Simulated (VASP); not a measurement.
## SnTe2: single point with PBE

The system is SnTe2.

```
CELL_PARAMETERS angstrom
2.08940 1.20632 6.29425
-2.08940 1.20632 6.29425
0.00000 -2.41263 6.29425
ATOMIC_POSITIONS crystal
Sn 0.00068 0.99672 0.00039
Te 0.25259 0.23355 0.23624
Te 0.74602 0.76473 0.76612
```

```yaml
Program: VASP 6.6.1
Task: single point
Functional: PBE
Potentials_or_basis: VASP PAW PBE potentials, release 64 (Sn_d, Te)
Cutoff: 520 eV
k_mesh: 4 × 4 × 4
Occupations: fermi-dirac, width 0.086 eV
Spin: no spin polarisation
```

```json
{
 "Pressure": "2.1 GPa",
 "Largest force": "0.276 eV/Å",
 "Band gap on the k mesh": "zero (bands 13 and 14 overlap by 0.44 eV)"
}
```

Forces on the atoms (eV/Å):
```
Sn  -0.025 -0.002  0.096
Te  -0.090 -0.055 -0.255
Te   0.114  0.057  0.160
```

Stress tensor (GPa, compression positive):
```
2.77 0.25 0.51
0.25 2.50 0.28
0.51 0.28 0.98
```

Levels at points of the mesh, in eV from the Fermi level:
| k point | band 11 | band 12 | band 13 | band 14 | band 15 | band 16 |
| --- | --- | --- | --- | --- | --- | --- |
| (0.00, 0.00, 0.00) | -0.64 | -0.54 | -0.09 | -0.03 | 2.49 | 2.77 |
| (0.50, 0.00, 0.00) | -2.25 | -2.21 | -1.20 | 0.46 | 2.44 | 4.82 |
| (0.00, 0.50, 0.00) | -2.33 | -2.28 | -1.25 | 0.38 | 2.39 | 4.85 |
| (0.00, 0.00, 0.50) | -2.33 | -2.28 | -1.24 | 0.38 | 2.39 | 4.85 |
| (0.50, 0.50, 0.00) | -2.09 | -1.21 | -0.23 | 0.05 | 2.73 | 3.40 |
| (0.50, 0.00, 0.50) | -2.09 | -1.21 | -0.23 | 0.05 | 2.73 | 3.39 |
| (0.00, 0.50, 0.50) | -2.10 | -1.27 | -0.20 | 0.10 | 2.90 | 3.37 |
| (0.50, 0.50, 0.50) | -0.95 | -0.22 | -0.16 | 1.88 | 2.30 | 2.90 |

Wall time 78 s on 1 thread of Intel(R) Xeon(R) Platinum 8488C (Sapphire Rapids) (shared host), peak memory 0.37 GiB.

Caveat: the k points lie up to 0.44 Å⁻¹ apart; the atoms stand as in a frame of molecular dynamics; semilocal functionals underestimate gaps, so a narrow gap can read as zero; spin-orbit coupling is left out, which moves the levels of the heavy elements.
